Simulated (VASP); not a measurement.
# Tm (Im-3m) in VASP: electric field gradients with PBE

Aim: the electric field gradients of Tm with PBE.

Everything below comes from runs of VASP 6.6.1. Logs are shortened: lines on timing, memory, paths and dates and some standing lists are left out, and cuts for length are marked.

## 1. The cell of the first run

The structure is cubic, space group Im-3m (No. 229). Conventional cell: a = 3.941 Å, b = 3.941 Å, c = 3.941 Å, α = 90.00°, β = 90.00°, γ = 90.00°. Within 4.5 Å of Tm (site symmetry m-3m) lie 14 Tm at 3.41 to 3.94 Å.

This isn't the form of Tm at room conditions, which is hcp.

## 2. Electric field gradients, PBE

Contents of INCAR:

```
PREC = Accurate ; ENCUT = 450
EDIFF = 1E-8 ; ISMEAR = -1
SIGMA = 0.08 ; LREAL = False
LASPH = True ; NELM = 300
ALGO = All ; ISIF = 2
LWAVE = False ; LCHARG = False
GGA = PE ; LEFG = True
NBANDS = 18 ; GGA_COMPAT = False
LMAXMIX = 6 ; ISEARCH = 1
KPAR = 4
```

Contents of KPOINTS:

```
regular mesh
0
Gamma
  12 12 12
```

Contents of POSCAR:

```
Tm
1.0
   -1.9705499473      1.9705499473      1.9705499473
    1.9705499473     -1.9705499473      1.9705499473
    1.9705499473      1.9705499473     -1.9705499473
Tm
1
Direct
    0.0000000000      0.0000000000      0.0000000000
```

Potentials or basis: VASP PAW PBE potentials, release 64 (Tm).

Run with:

```sh
$ cat potpaw_PBE.64/Tm/POTCAR > POTCAR
$ mpirun -np 4 vasp_std > vasp.out
```

OUTCAR:

```text
PREC = Accurate
   ENCUT = 450
   EDIFF = 1E-8
   ISMEAR = -1
   LREAL = False
   LASPH = True
   NELM = 300
   ISIF = 2
   GGA = PE

 ion  position               nearest neighbor table
   1  0.000  0.000  0.000-

  LATTYP: Found a body centered cubic cell.
 ALAT       =     3.9410998946

  Lattice vectors:

 A1 = (  -1.9705499473,   1.9705499473,   1.9705499473)
 A2 = (   1.9705499473,  -1.9705499473,   1.9705499473)
 A3 = (   1.9705499473,   1.9705499473,  -1.9705499473)

Analysis of symmetry for initial positions (statically):
=====================================================================
 Subroutine PRICEL returns:
 Original cell was already a primitive cell.

 Routine SETGRP: Setting up the symmetry group for a
 body centered cubic supercell.

 Subroutine GETGRP returns: Found 48 space group operations
 (whereof 48 operations were pure point group operations)
 out of a pool of 48 trial point group operations.

The static configuration has the point symmetry O_h .

Analysis of symmetry for dynamics (positions and initial velocities):
=====================================================================
 Subroutine PRICEL returns:
 Original cell was already a primitive cell.

 Routine SETGRP: Setting up the symmetry group for a
 body centered cubic supercell.

 Subroutine GETGRP returns: Found 48 space group operations
 (whereof 48 operations were pure point group operations)
 out of a pool of 48 trial point group operations.

The dynamic configuration has the point symmetry O_h .

 Subroutine INISYM returns: Found 48 space group operations
 (whereof 48 operations are pure point group operations),
 and found     1 'primitive' translations

----------------------------------------------------------------------------------------

                                     Primitive cell

  volume of cell :      30.6071

  direct lattice vectors                    reciprocal lattice vectors
    -1.970549947  1.970549947  1.970549947     0.000000000  0.253736273  0.253736273
     1.970549947 -1.970549947  1.970549947     0.253736273  0.000000000  0.253736273
     1.970549947  1.970549947 -1.970549947     0.253736273  0.253736273  0.000000000

  length of vectors
     3.413092628  3.413092628  3.413092628     0.358837279  0.358837279  0.358837279

  position of ions in fractional coordinates (direct lattice)
     0.000000000  0.000000000  0.000000000

  ion indices of the primitive-cell ions
   primitive index   ion index
                 1           1

----------------------------------------------------------------------------------------

 KPOINTS: regular mesh

Automatic generation of k-mesh.
 Grid dimensions read from file:
 generate k-points for:   12   12   12

 Generating k-lattice:

  Cartesian coordinates                     Fractional coordinates (reciprocal lattice)
     0.000000000  0.021144689  0.021144689     0.083333333  0.000000000  0.000000000
     0.021144689  0.000000000  0.021144689     0.000000000  0.083333333  0.000000000
     0.021144689  0.021144689  0.000000000     0.000000000  0.000000000  0.083333333

  Length of vectors
     0.029903107  0.029903107  0.029903107

  Shift w.r.t. Gamma in fractional coordinates (k-lattice)
     0.000000000  0.000000000  0.000000000

 Subroutine IBZKPT returns following result:
 ===========================================

 Found     72 irreducible k-points:

 Following reciprocal coordinates:
            Coordinates               Weight
  0.000000  0.000000  0.000000      1.000000
  0.083333  0.000000  0.000000     12.000000
  0.166667  0.000000  0.000000     12.000000
  0.250000  0.000000  0.000000     12.000000
  0.333333  0.000000  0.000000     12.000000
  0.416667  0.000000  0.000000     12.000000
[... 16 lines left out ...]
  0.333333  0.083333  0.083333     24.000000
  0.416667  0.083333  0.083333     12.000000
 [... further k-points ...]
   k-points           NKPTS =     72   k-points in BZ     NKDIM =     72   number of bands    NBANDS=     18
   number of dos      NEDOS =    301   number of ions     NIONS =      1
   total plane-waves  NPLWV =  13824
   dimension x,y,z NGX =    24 NGY =   24 NGZ =   24
   dimension x,y,z NGXF=    48 NGYF=   48 NGZF=   48
   ions per type =               1
   NGX,Y,Z   is equivalent  to a cutoff of  11.69, 11.69, 11.69 a.u.
   NGXF,Y,Z  is equivalent  to a cutoff of  23.38, 23.38, 23.38 a.u.
 SYSTEM =  unknown system
   PREC   = accura    normal or accurate (medium, high low for compatibility)
   ISTART =      0    job   : 0-new  1-cont  2-samecut
   ICHARG =      2    charge: 1-file 2-atom 10-const
   ISPIN  =      1    spin polarized calculation?
   LNONCOLLINEAR =      F non collinear calculations
   LSORBIT =      F    spin-orbit coupling
   LASPH  =      T    aspherical Exc in radial PAW
   ENCUT  =  450.0 eV  33.07 Ry    5.75 a.u.   5.90  5.90  5.90*2*pi/ulx,y,z
   NELM   =    300;   NELMIN=  2; NELMDL= -5     # of ELM steps
   EDIFF  = 0.1E-07   stopping-criterion for ELM
   LREAL  =      F    real-space projection
   EDIFFG = 0.1E-06   stopping-criterion for IOM
   NSW    =      0    number of steps for IOM
   IBRION =     -1    ionic relax: 0-MD 1-quasi-New 2-CG
   NFREE  =      0    steps in history (QN), initial steepest desc. (CG)
   ISIF   =      2    stress and relaxation
   ISYM   =      2    0-nonsym 1-usesym 2-fastsym
   POTIM  = 0.5000    time-step for ionic-motion
   TEBEG  =    0.0;   TEEND  =   0.0 temperature during run
   PSTRESS=    0.0 pullay stress
   NELECT =      23.0000    total number of electrons
   NUPDOWN=      -1.0000    fix difference up-down
   EMIN   =  10.00;   EMAX   =-10.00  energy-range for DOS
   EFERMI =   0.00;   METHOD = LEGACY
   ISMEAR =    -1;   SIGMA  =   0.08  broadening in eV -4-tet -1-fermi 0-gaus
   EFERMI_NEDOS =   21; number of points for ismear=-14 and -15
   IALGO  =     58    algorithm
   IMIX   =      4    mixing-type and parameters
     AMIX     =   0.40;   BMIX     =  1.00
     AMIX_MAG =   1.60;   BMIX_MAG =  1.00
  volume/ion in A,a.u.               =      30.61       206.55
  Fermi-wavevector in a.u.,A,eV,Ry     =   1.488367  2.812606 30.140115  2.215236
  Thomas-Fermi vector in A             =   2.601411
   LORBIT       =      0    0 simple, 1 ext, 2 COOP (PROOUT), +10 PAW based schemes
   GGA     = PE    functional components
   LHFCALC =     F    Hartree Fock is set to
   AEXX    =    0.0000 exact exchange contribution
   IVDW    =     0    specifies the selected vdW correction
   LEPSILON=     F    determine dielectric tensor
   LRPA    =     F    only Hartree local field effects (RPA)
 non-spin polarized calculation
  energy-cutoff  :      450.00
  volume of cell :       30.61
 maximum number of plane-waves:       682
   NGX = 11   NGY = 11   NGZ = 11

 number of electron      22.9999996 magnetization

 Free energy of the ion-electron system (eV)
  ---------------------------------------------------
  ext. energy  EPLUGINS =         0.00000000
  ---------------------------------------------------
  free energy    TOTEN  =        -3.86912412 eV

  energy without entropy =       -3.60872270  energy(sigma->0) =       -3.73892341

 E-fermi :   2.1413     XC(G=0): -10.1778

 val. band max:        2.1381527826   @ k =   0.5000   0.5000   0.2500
 cond. band min:       2.1915690497   @ k =  -0.4167  -0.4167   0.2500
 fundamental gap:      0.0534162671
 Fermi energy:         2.1413198194

 k-point     1 :       0.0000    0.0000    0.0000
  band No.  band energies     occupation
      1     -47.6741      2.00000
      2     -20.7388      2.00000
      3     -20.7388      2.00000
      4     -20.7388      2.00000
      5      -3.0775      2.00000
      6       1.8029      1.97130
[... 10 lines left out ...]
     17       7.4564      0.00000
     18      13.8921      0.00000

 k-point     2 :       0.0833    0.0000    0.0000
  band No.  band energies     occupation
      1     -47.6710      2.00000
      2     -20.7845      2.00000
      3     -20.7527      2.00000
      4     -20.7388      2.00000
      5      -2.8713      2.00000
      6       1.8026      1.97142
[... 10 lines left out ...]
     17       7.4562      0.00000
     18      14.2578      0.00000

 k-point     3 :       0.1667    0.0000    0.0000
  band No.  band energies     occupation
      1     -47.6626      2.00000
      2     -20.9074      2.00000
      3     -20.7907      2.00000
      4     -20.7395      2.00000
      5      -2.2864      2.00000
      6       1.8021      1.97158
[... 10 lines left out ...]
     17       7.4875      0.00000
     18      14.5327      0.00000

 k-point     4 :       0.2500    0.0000    0.0000
  band No.  band energies     occupation
      1     -47.6511      2.00000
      2     -21.0701      2.00000
      3     -20.8422      2.00000
      4     -20.7406      2.00000
      5      -1.4282      2.00000
      6       1.8060      1.97020
[... 10 lines left out ...]
     17       7.6129      0.00000
     18      14.1438      0.00000

 k-point     5 :       0.3333    0.0000    0.0000
  band No.  band energies     occupation
      1     -47.6396      2.00000
      2     -21.2271      2.00000
      3     -20.8931      2.00000
      4     -20.7417      2.00000
      5      -0.5002      2.00000
      6       1.8130      1.96750
[... 10 lines left out ...]
     17       8.4077      0.00000
     18      12.9529      0.00000

 k-point     6 :       0.4167    0.0000    0.0000
  band No.  band energies     occupation
      1     -47.6311      2.00000
      2     -21.3384      2.00000
      3     -20.9300      2.00000
      4     -20.7424      2.00000
      5       0.1806      2.00000
      6       1.8077      1.96956
[... 307 lines left out ...]
 k-point    21 :       0.1667    0.0833    0.0833
  band No.  band energies     occupation
      1     -47.6477      2.00000
      2     -21.1168      2.00000
      3     -20.8284      2.00000
      4     -20.7756      2.00000
      5      -1.0818      2.00000
      6       1.8148      1.96676
[... 10 lines left out ...]
     17       7.7591      0.00000
     18      14.6113      0.00000

 k-point    22 :       0.2500    0.0833    0.0833
  band No.  band energies     occupation
      1     -47.6375      2.00000
      2     -21.2310      2.00000
      3     -20.8973      2.00000
      4     -20.7801      2.00000
      5      -0.1409      2.00000
      6       1.8223      1.96359
[... 10 lines left out ...]
     17       8.9558      0.00000
     18      12.9983      0.00000

 k-point    23 :       0.3333    0.0833    0.0833
  band No.  band energies     occupation
      1     -47.6300      2.00000
      2     -21.3083      2.00000
      3     -20.9518      2.00000
      4     -20.7834      2.00000
      5       0.5805      2.00000
      6       1.8180      1.96545
[... 10 lines left out ...]
     17      10.1209      0.00000
     18      12.2269      0.00000

 k-point    24 :       0.4167    0.0833    0.0833
  band No.  band energies     occupation
      1     -47.6273      2.00000
      2     -21.3355      2.00000
      3     -20.9722      2.00000
      4     -20.7846      2.00000
      5       0.8191      2.00000
      6       1.8158      1.96637
[... 10 lines left out ...]
     17      10.7623      0.00000
     18      11.8159      0.00000

 [... further k-points ...]

------------------------ aborting loop because EDIFF is reached ----------------------------------------

  FORCE on cell =-STRESS in cart. coord.  units (eV):
  Direction    XX          YY          ZZ          XY          YZ          ZX
  --------------------------------------------------------------------------------------
  -------------------------------------------------------------------------------------
  Total        0.4169650      0.4169650      0.4169650      0.0000000     -0.0000000      0.0000000
  in kB       21.8266872     21.8266872     21.8266872      0.0000000     -0.0000000      0.0000000
  external PRESSURE =      21.8266872 kB  Pullay stress =       0.0000000 kB

 VOLUME and BASIS-vectors are now :
 -----------------------------------------------------------------------------
  energy-cutoff  :      450.00
  volume of cell :       30.61
      direct lattice vectors                 reciprocal lattice vectors
    -1.970549947  1.970549947  1.970549947     0.000000000  0.253736273  0.253736273
     1.970549947 -1.970549947  1.970549947     0.253736273  0.000000000  0.253736273
     1.970549947  1.970549947 -1.970549947     0.253736273  0.253736273  0.000000000

 POSITION                                       TOTAL-FORCE (eV/Angst)
 -----------------------------------------------------------------------------------
      0.00000      0.00000      0.00000        -0.000000     -0.000000      0.000000
 -----------------------------------------------------------------------------------
    total drift:                               -0.000000     -0.000000      0.000000

  FREE ENERGIE OF THE ION-ELECTRON SYSTEM (eV)
  ---------------------------------------------------
  free  energy   TOTEN  =        -3.8691241179 eV

  energy  without entropy=       -3.6087223245  energy(sigma->0) =       -3.73892322

 Electric field gradients (V/A^2)
---------------------------------------------------------------------
 ion       V_xx      V_yy      V_zz      V_xy      V_xz      V_yz
---------------------------------------------------------------------
   1       0.000     0.000    -0.000     0.005     0.005     0.005
---------------------------------------------------------------------

 Electric field gradients after diagonalization (V/A^2)
 (convention: |V_zz| > |V_xx| > |V_yy|)
----------------------------------------------------------------------
 ion       V_xx      V_yy      V_zz     asymmetry (V_yy - V_xx)/ V_zz
----------------------------------------------------------------------
   1      -0.005    -0.005     0.009       0.000
----------------------------------------------------------------------

           NMR quadrupolar parameters

 Cq : quadrupolar parameter    Cq=e*Q*V_zz/h
 eta: asymmetry parameters     (V_yy - V_xx)/ V_zz
 Q  : nuclear electric quadrupole moment in mb (millibarn)
----------------------------------------------------------------------
 ion       Cq(MHz)       eta       Q (mb)
----------------------------------------------------------------------
   1       0.000       0.000       1.000
----------------------------------------------------------------------
```

Run time: 2 min. Hardware: 4 MPI ranks of AMD EPYC 7R43 (Zen 3), shared host; peak memory 0.15 GiB.

What came out:

```yaml
Free_energy: -3.8691 eV
Pressure: 2.2 GPa
Band_gap_on_the_k_mesh: zero (an odd number of electrons rules out a gap without spin polarisation)
Largest_electric_field_gradient_by_atom: under 0.05 V/Å² on every atom
```

Levels at points of the mesh, in eV from the Fermi level:
| k point | band 10 | band 11 | band 12 | band 13 | band 14 | band 15 |
| --- | --- | --- | --- | --- | --- | --- |
| (0.00, 0.00, 0.00) | -0.15 | -0.15 | -0.10 | 3.11 | 3.11 | 3.11 |
| (0.50, 0.00, 0.00) | -0.18 | -0.16 | -0.13 | 1.23 | 1.44 | 5.17 |
| (0.50, 0.50, 0.50) | -0.28 | -0.13 | -0.13 | -0.13 | 6.53 | 6.53 |

Caveat: spin-orbit coupling is left out, which moves the levels of the heavy elements; semilocal functionals describe open f shells poorly, which spoils levels, moments and volumes. Spin polarisation is off, so any magnetic state and its effect on volume and gap are missing.

The gap in the log of VASP goes by the Fermi energy; the results here count the filled bands.